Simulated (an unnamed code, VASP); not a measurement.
# Li5NbO5: VASP beside the unnamed code

```
CELL_PARAMETERS angstrom
4.83612 -2.00506 0.00234
4.83612 2.00506 0.00234
-1.86601 0.00000 5.47857
ATOMIC_POSITIONS crystal
Li 0.71252 0.71252 0.34437
Li 0.69091 0.69091 0.86160
Li 0.00000 0.00000 0.50000
Li 0.30909 0.30909 0.13840
Li 0.28748 0.28748 0.65563
Nb 0.00000 0.00000 0.00000
O 0.85378 0.85378 0.17373
O 0.84236 0.84236 0.68210
O 0.50000 0.50000 0.00000
O 0.15764 0.15764 0.31790
O 0.14622 0.14622 0.82627
```

Alike in both runs: functional r2SCAN; k mesh 6 × 6 × 4; occupations gaussian, width 0.02 eV; no spin polarisation.

The unnamed code relaxed the structure, and its values are those at the end. VASP's run is a single point on that final structure, the one shown.

|  | VASP | unnamed code |
| --- | --- | --- |
| version | VASP 6.6.1 | unnamed code |
| potentials or method | VASP PAW PBE potentials, release 64 (Li_sv, Nb_sv, O) | scalar-relativistic, plane waves, PAW |
| plane-wave cutoff (eV) | 520 | 500 |
| valence electrons in the cell | 58 | 58 |

```tsv
	VASP	unnamed code	unnamed code less VASP
gap on the k mesh at the Fermi level (eV)	3.62	3.64	+0.014
least direct gap on the mesh (eV)	3.68	3.69	+0.009
rms of the force components (eV/Å)	0.016	0.002	-0.0141
```

VASP's potentials were made for PBE, not for r2SCAN. The functional is the same, so the differences come from potentials, cutoffs and numerics.

Noted on VASP's run: the cutoff is under 1.25 times that of the potentials, so the pressure is a little rough.

How long it took:

- unnamed code: 169 s of wall time on 2 threads of an Intel Xeon at 2.5 GHz (Skylake/Cascade Lake), started by `dft run input.yaml --threads 2 --pin off --max-ram 5120MiB --backend cpu --events-out ev --progress --plain --runs-dir out`.

Each run was timed once on a host shared with other jobs, which can slow it. The unnamed code's time covers its whole relaxation, of 6 steps. The unnamed code was a development build. These times show the scale of the cost.
